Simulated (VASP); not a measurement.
# HPt12 in VASP: relaxation of the atoms with PBE

Aim: the relaxation of the atoms of HPt12 with PBE.

Program: VASP 6.6.1. These are calculated values, not measurements. Logs are shortened: lines on timing, memory, paths and dates and some standing lists are left out, and cuts for length are marked.

### Step 1. The cell of the first run

The cell holds a slab with vacuum, 13 atoms: a = 5.614 Å, b = 5.614 Å, c = 20.119 Å, α = 90.00°, β = 90.00°, γ = 120.00°.

### Step 2. Relaxation of the atoms, PBE

File INCAR:

```
SYSTEM = HPt12
PREC = Accurate ; ENCUT = 520
EDIFF = 1E-7 ; ISMEAR = 0
SIGMA = 0.1 ; LREAL = .False.
LASPH = .True. ; NELM = 80
ALGO = Normal ; ISIF = 2
LWAVE = .False. ; LCHARG = .False.
LDIPOL = .True. ; IDIPOL = 3
DIPOL = 0.5 0.5 0.326 ; GGA = PE
IBRION = 2 ; NSW = 36
EDIFFG = -0.025 ; KPAR = 4
```

File KPOINTS:

```
regular mesh
0
Gamma
  6 6 1
  0 0 0
```

File POSCAR:

```
HPt12
1.0
    5.6143281343      0.0000000000      0.0000000000
   -2.8071640672      4.8621507895      0.0000000000
    0.0000000000      0.0000000000     20.1192653717
Pt H
12 1
Selective dynamics
Direct
    0.3333333333      0.1666666667      0.1988144162  F F F
    0.3333333333      0.6666666667      0.1988144162  F F F
    0.8333333333      0.1666666667      0.1988144162  F F F
    0.8333333333      0.6666666667      0.1988144162  F F F
    0.1666666667      0.3333333333      0.3136150014  F F F
    0.1666666667      0.8333333333      0.3136150014  F F F
    0.6666666667      0.3333333333      0.3136150014  F F F
    0.6666666667      0.8333333333      0.3136150014  F F F
    0.0000000000      0.0000000000      0.4284085533  F F F
    0.0000000000      0.5000000000      0.4284085533  F F F
    0.5000000000      0.0000000000      0.4284085533  F F F
    0.5000000000      0.5000000000      0.4284085533  F F F
    0.0000000000      0.2500000000      0.4691977559  F F T
```

Potentials or basis: VASP PAW PBE potentials, release 64 (Pt, H).

Command:

```
> cat potpaw_PBE.64/Pt/POTCAR potpaw_PBE.64/H/POTCAR > POTCAR
> mpirun -np 4 vasp_std > vasp.out
```

OUTCAR:

```text
SYSTEM = HPt12
   PREC = Accurate
   ENCUT = 520
   EDIFF = 1E-7
   ISMEAR = 0
   LREAL = .False.
   LASPH = .True.
   NELM = 80
   ISIF = 2
   GGA = PE
   IBRION = 2
   NSW = 36
   EDIFFG = -0.025

 ion  position               nearest neighbor table
   1  0.333  0.167  0.199-   4 2.81   4 2.81   3 2.81   3 2.81   2 2.81   2 2.81   5 2.82   7 2.82
                             6 2.82
   2  0.333  0.667  0.199-   3 2.81   3 2.81   4 2.81   4 2.81   1 2.81   1 2.81   6 2.82   8 2.82
                             5 2.82
   3  0.833  0.167  0.199-   2 2.81   2 2.81   1 2.81   1 2.81   4 2.81   4 2.81   7 2.82   5 2.82
                             8 2.82
   4  0.833  0.667  0.199-   1 2.81   1 2.81   2 2.81   2 2.81   3 2.81   3 2.81   8 2.82   6 2.82
                             7 2.82
   5  0.167  0.333  0.314-   8 2.81   8 2.81   7 2.81   7 2.81   6 2.81   6 2.81  12 2.82   9 2.82
                            10 2.82   1 2.82   3 2.82   2 2.82
   6  0.167  0.833  0.314-   7 2.81   7 2.81   8 2.81   8 2.81   5 2.81   5 2.81  11 2.82  10 2.82
                             9 2.82   2 2.82   4 2.82   1 2.82
   7  0.667  0.333  0.314-   6 2.81   6 2.81   5 2.81   5 2.81   8 2.81   8 2.81  10 2.82  11 2.82
                            12 2.82   3 2.82   1 2.82   4 2.82
   8  0.667  0.833  0.314-   5 2.81   5 2.81   6 2.81   6 2.81   7 2.81   7 2.81   9 2.82  12 2.82
                            11 2.82   4 2.82   2 2.82   3 2.82
   9  0.000  0.000  0.428-  13 1.63  12 2.81  12 2.81  11 2.81  11 2.81  10 2.81  10 2.81   8 2.82
                             5 2.82   6 2.82
  10  0.000  0.500  0.428-  13 1.63  11 2.81  11 2.81  12 2.81  12 2.81   9 2.81   9 2.81   7 2.82
                             6 2.82   5 2.82
  11  0.500  0.000  0.428-  10 2.81  10 2.81   9 2.81   9 2.81  12 2.81  12 2.81   6 2.82   7 2.82
                             8 2.82
  12  0.500  0.500  0.428-   9 2.81   9 2.81  10 2.81  10 2.81  11 2.81  11 2.81   5 2.82   8 2.82
                             7 2.82
  13  0.000  0.250  0.469-   9 1.63  10 1.63

  LATTYP: Found a hexagonal cell.
 ALAT       =     5.6143281343
 C/A-ratio  =     3.5835570865

  Lattice vectors:

 A1 = (   5.6143281343,   0.0000000000,   0.0000000000)
 A2 = (  -2.8071640672,   4.8621507895,   0.0000000000)
 A3 = (   0.0000000000,   0.0000000000,  20.1192653717)

Analysis of symmetry for initial positions (statically):
=====================================================================
 Subroutine PRICEL returns:
 Original cell was already a primitive cell.

 Routine SETGRP: Setting up the symmetry group for a
 hexagonal supercell.

 Subroutine GETGRP returns: Found  2 space group operations
 (whereof  1 operations were pure point group operations)
 out of a pool of 24 trial point group operations.

The static configuration has the point symmetry C_1 .
 The point group associated with its full space group is C_1h.

Analysis of symmetry for dynamics (positions and initial velocities):
=====================================================================
 Subroutine PRICEL returns:
 Original cell was already a primitive cell.

 Routine SETGRP: Setting up the symmetry group for a
 hexagonal supercell.

 Subroutine GETGRP returns: Found  2 space group operations
 (whereof  1 operations were pure point group operations)
 out of a pool of 24 trial point group operations.

The dynamic configuration has the point symmetry C_1 .
 The point group associated with its full space group is C_1h.

Analysis of constrained symmetry for selective dynamics:
=====================================================================
 Subroutine PRICEL returns:
 Original cell was already a primitive cell.

 Routine SETGRP: Setting up the symmetry group for a
 hexagonal supercell.

 Subroutine GETGRP returns: Found  2 space group operations
 (whereof  1 operations were pure point group operations)
 out of a pool of 24 trial point group operations.

The constrained configuration has the point symmetry C_1 .
 The point group associated with its full space group is C_1h.

 Subroutine INISYM returns: Found  2 space group operations
 (whereof  1 operations are pure point group operations),
 and found     1 'primitive' translations

----------------------------------------------------------------------------------------

                                     Primitive cell

  volume of cell :     549.2099

[... 79 lines left out ...]
  0.333333  0.333333  0.000000      2.000000
   k-points           NKPTS =     13   k-points in BZ     NKDIM =     13   number of bands    NBANDS=     72
   number of dos      NEDOS =    301   number of ions     NIONS =     13
   total plane-waves  NPLWV = 264600
   dimension x,y,z NGX =    42 NGY =   42 NGZ =  150
   dimension x,y,z NGXF=    84 NGYF=   84 NGZF=  300
   ions per type =              12   1
   NGX,Y,Z   is equivalent  to a cutoff of  12.44, 12.44, 12.39 a.u.
   NGXF,Y,Z  is equivalent  to a cutoff of  24.87, 24.87, 24.79 a.u.
 SYSTEM =  HPt12
   PREC   = accura    normal or accurate (medium, high low for compatibility)
   ISTART =      0    job   : 0-new  1-cont  2-samecut
   ICHARG =      2    charge: 1-file 2-atom 10-const
   ISPIN  =      1    spin polarized calculation?
   LNONCOLLINEAR =      F non collinear calculations
   LSORBIT =      F    spin-orbit coupling
   LASPH  =      T    aspherical Exc in radial PAW
   ENCUT  =  520.0 eV  38.22 Ry    6.18 a.u.  10.44 10.44 37.41*2*pi/ulx,y,z
   NELM   =     80;   NELMIN=  2; NELMDL= -5     # of ELM steps
   EDIFF  = 0.1E-06   stopping-criterion for ELM
   LREAL  =      F    real-space projection
   EDIFFG = -.3E-01   stopping-criterion for IOM
   NSW    =     36    number of steps for IOM
   IBRION =      2    ionic relax: 0-MD 1-quasi-New 2-CG
   NFREE  =      1    steps in history (QN), initial steepest desc. (CG)
   ISIF   =      2    stress and relaxation
   ISYM   =      2    0-nonsym 1-usesym 2-fastsym
   POTIM  = 0.5000    time-step for ionic-motion
   TEBEG  =    0.0;   TEEND  =   0.0 temperature during run
   PSTRESS=    0.0 pullay stress
   NELECT =     121.0000    total number of electrons
   NUPDOWN=      -1.0000    fix difference up-down
   EMIN   =  10.00;   EMAX   =-10.00  energy-range for DOS
   EFERMI =   0.00;   METHOD = LEGACY
   ISMEAR =     0;   SIGMA  =   0.10  broadening in eV -4-tet -1-fermi 0-gaus
   EFERMI_NEDOS =   21; number of points for ismear=-14 and -15
   IALGO  =     38    algorithm
   IMIX   =      4    mixing-type and parameters
     AMIX     =   0.40;   BMIX     =  1.00
     AMIX_MAG =   1.60;   BMIX_MAG =  1.00
  volume/ion in A,a.u.               =      42.25       285.10
  Fermi-wavevector in a.u.,A,eV,Ry     =   0.988759  1.868484 13.301663  0.977645
  Thomas-Fermi vector in A             =   2.120309
   LORBIT       =      0    0 simple, 1 ext, 2 COOP (PROOUT), +10 PAW based schemes
   GGA     = PE    functional components
   LHFCALC =     F    Hartree Fock is set to
   AEXX    =    0.0000 exact exchange contribution
   IVDW    =     0    specifies the selected vdW correction
   LEPSILON=     F    determine dielectric tensor
   LRPA    =     F    only Hartree local field effects (RPA)
 conjugate gradient relaxation of ions
 non-spin polarized calculation
 Gauss-broadening in eV      SIGMA  =   0.10
  energy-cutoff  :      520.00
  volume of cell :      549.21
 maximum number of plane-waves:     14831
 NGX is ok and might be reduce to    42

--------------------------------------- Ionic step        1  -------------------------------------------

 number of electron     120.9999984 magnetization

 Free energy of the ion-electron system (eV)
  ---------------------------------------------------
  ext. energy  EPLUGINS =         0.00000000
  ---------------------------------------------------
  free energy    TOTEN  =       -71.63013205 eV

  energy without entropy =      -71.47983863  energy(sigma->0) =      -71.55498534

------------------------ aborting loop because EDIFF is reached ----------------------------------------

  FORCE on cell =-STRESS in cart. coord.  units (eV):
  Direction    XX          YY          ZZ          XY          YZ          ZX
  --------------------------------------------------------------------------------------
  -------------------------------------------------------------------------------------
  Total      -16.3028904    -14.6666942      2.7041761     -1.4169875     -0.0997136     -0.1727092
  in kB      -47.5594538    -42.7862756      7.8887322     -4.1336936     -0.2908886     -0.5038343
  external PRESSURE =     -27.4856657 kB  Pullay stress =       0.0000000 kB
[... 75 lines left out ...]
  FREE ENERGIE OF THE ION-ELECTRON SYSTEM (eV)
  ---------------------------------------------------
  free  energy   TOTEN  =       -71.7591896277 eV

  energy  without entropy=      -71.6091311814  energy(sigma->0) =      -71.68416040

 dipolmoment           0.000000      0.000000      0.026542 electrons x Angstroem

--------------------------------------- Ionic step        3  -------------------------------------------

 number of electron     120.9999985 magnetization

------------------------ aborting loop because EDIFF is reached ----------------------------------------
[... 42 lines left out ...]
--------------------------------------- Ionic step        4  -------------------------------------------

 number of electron     120.9999985 magnetization

 dipolmoment           0.000000      0.000000     -0.014903 electrons x Angstroem

 Free energy of the ion-electron system (eV)
  ---------------------------------------------------
  ext. energy  EPLUGINS =         0.00000000
  ---------------------------------------------------
  free energy    TOTEN  =       -71.85664436 eV

  energy without entropy =      -71.70695297  energy(sigma->0) =      -71.78179867

 E-fermi :  -0.2131     XC(G=0):  -5.4678

 val. band max:       -0.2193188027   @ k =   0.0000   0.1667   0.0000
 cond. band min:      -0.2127050159   @ k =   0.1667  -0.0000   0.0000
 fundamental gap:      0.0066137868
 Fermi energy:        -0.2131287295

 k-point     1 :       0.0000    0.0000    0.0000
  band No.  band energies     occupation
      1      -9.1450      2.00000
      2      -7.8808      2.00000
      3      -6.9365      2.00000
      4      -6.5489      2.00000
      5      -6.3890      2.00000
      6      -6.3860      2.00000
[... 964 lines left out ...]
     71       4.7221      0.00000
     72       4.8357      0.00000

------------------------ aborting loop because EDIFF is reached ----------------------------------------

 vacuum level on the upper side and lower side of the slab       (xc-potential included)        -0.121        -0.021

  FORCE on cell =-STRESS in cart. coord.  units (eV):
  Direction    XX          YY          ZZ          XY          YZ          ZX
  --------------------------------------------------------------------------------------
  -------------------------------------------------------------------------------------
  Total      -17.6050884    -17.8747194      0.7708564      0.2335073     -0.0588660     -0.1019593
  in kB      -51.3582785    -52.1448569      2.2487736      0.6811970     -0.1717262     -0.2974398
  external PRESSURE =     -33.7514539 kB  Pullay stress =       0.0000000 kB
[... 28 lines left out ...]
  FREE ENERGIE OF THE ION-ELECTRON SYSTEM (eV)
  ---------------------------------------------------
  free  energy   TOTEN  =       -71.8566443588 eV

  energy  without entropy=      -71.7069529714  energy(sigma->0) =      -71.78179867

 reached required accuracy - stopping structural energy minimisation

 vacuum level on the upper side and lower side of the slab         5.444         5.548
```

It took 13 min on 4 MPI ranks of Intel Xeon 6975P-C (Granite Rapids), shared host; peak memory 0.86 GiB.

Results:

```
Free energy               : -71.8566 eV
Energy gained by relaxing : 17.4 meV/atom
Ionic steps               : 4
Band gap on the k mesh    : zero (an odd number of electrons rules out a gap without spin polarisation)
```

The path:
| step | energy change (eV) | largest force on free atoms (eV/Å) | pressure (GPa) |
| --- | --- | --- | --- |
| 1 | 0.0000 | 1.7977 | -2.75 |
| 2 | -0.1291 | 1.1760 | -2.98 |
| 3 | -0.2264 | 0.0311 | -3.37 |
| 4 | -0.2265 | 0.0017 | -3.38 |

Final structure:
```
Pt H
1.0
     5.61433    0.00000    0.00000
    -2.80716    4.86215    0.00000
     0.00000    0.00000   20.11927
Pt H
12 1
Direct
  0.33333 0.16667 0.19881
  0.33333 0.66667 0.19881
  0.83333 0.16667 0.19881
  0.83333 0.66667 0.19881
  0.16667 0.33333 0.31361
  0.16667 0.83333 0.31361
  0.66667 0.33333 0.31361
  0.66667 0.83333 0.31361
  0.00000 0.00000 0.42841
  0.00000 0.50000 0.42841
  0.50000 0.00000 0.42841
  0.50000 0.50000 0.42841
  0.00000 0.25000 0.48191
```

Caveat: spin-orbit coupling is left out, which moves the levels of the heavy elements.
